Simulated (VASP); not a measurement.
System: SiC, a slab with vacuum.

```
Si C
1.0
     3.07845    0.00000    0.00000
    -1.53922    2.66601    0.00000
     0.00000    0.00000   24.60000
Si C
1 1
Cartesian
  0.0000 1.7773 8.2000
  1.5392 0.8887 8.2000
```

Base run:

```yaml
Program: VASP 6.6.1
Functional: PBE
Potentials_or_basis: VASP PAW PBE potentials, release 64 (Si, C)
Cutoff: 520 eV
k_mesh: 6 × 6 × 1
Occupations: gaussian, width 0.01 eV
Spin: no spin polarisation
```

Its results: band gap on the k mesh 2.57 eV (least direct gap 2.61 eV).

Question: The run is repeated on the same cell with these changes: functional from PBE to HSE06; further incar settings from ALGO = Normal; EDIFF = 1e-06; NBANDS = 11; NELMDL = -8 to ALGO = Normal; EDIFF = 1e-06; NBANDS = 11. What comes out?

Answer: Band gap on the k mesh 3.37 eV (least direct gap 3.45 eV).

A k mesh can miss the band edges.

Wall-clock times with 2 atoms in the input: PBE single point, 30 s on one MPI rank of Intel Xeon 8481C; HSE06 single point, 5 min on one MPI rank of Intel Xeon (Emerald Rapids). The times give a sense of scale, and aren't a controlled comparison. The hosts were shared with other jobs.
